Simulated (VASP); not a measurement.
Input of a VASP 6.6.1 run:

INCAR

```
  ALGO = Normal
  EDIFF = 1E-7
  EDIFFG = -0.01
  ENCUT = 600
  GGA = PE
  IBRION = 2
  ISIF = 4
  ISMEAR = 0
  LASPH = T
  LCHARG = F
  LREAL = F
  LWAVE = F
  NELM = 100
  NSW = 50
  PREC = Accurate
  SIGMA = 0.02
```

Contents of KPOINTS:

```
k-points
0
Gamma
  6 6 8
```

File POSCAR:

```
SnO2
1.0
    4.9348347466      0.0000000000      0.0000000000
    0.0000000000      4.9348347466      0.0000000000
    0.0000000000      0.0000000000      3.2845573973
Sn O
2 4
Direct
    0.0000000000      0.0000000000      0.0000000000
    0.5000000000      0.5000000000      0.5000000000
    0.3073373829      0.3073373829      0.0000000000
    0.1926626171      0.8073373829      0.5000000000
    0.6926626171      0.6926626171      0.0000000000
    0.8073373829      0.1926626171      0.5000000000
```

Potentials or basis: VASP PAW PBE potentials, release 64 (Sn_d, O).

Command:

```sh
$ cat potpaw_PBE.64/Sn_d/POTCAR potpaw_PBE.64/O/POTCAR > POTCAR
$ mpirun -np 1 vasp_std > vasp.out
```

Estimate the band gap on the k mesh.

0.18 eV.

Final structure:
```cif
data_structure
_symmetry_space_group_name_H-M 'P 1'
_symmetry_Int_Tables_number 1
_cell_length_a 4.9471
_cell_length_b 4.9471
_cell_length_c 3.2683
_cell_angle_alpha 90.000
_cell_angle_beta 90.000
_cell_angle_gamma 90.000
_cell_volume 79.99
loop_
_atom_site_label
_atom_site_type_symbol
_atom_site_fract_x
_atom_site_fract_y
_atom_site_fract_z
_atom_site_occupancy
Sn1 Sn 0.00000 0.00000 0.00000 1
Sn2 Sn 0.50000 0.50000 0.50000 1
O1 O 0.30819 0.30819 0.00000 1
O2 O 0.19181 0.80819 0.50000 1
O3 O 0.69181 0.69181 0.00000 1
O4 O 0.80819 0.19181 0.50000 1
```

Caveat: semilocal functionals underestimate gaps, and a narrow one can read as zero; spin-orbit coupling is left out, which moves the levels of the heavy elements.

The PBE cell relaxation behind this (6 atoms in its input) took 3.5 min on one MPI rank of Intel Xeon 8481C. The host was shared with other jobs.
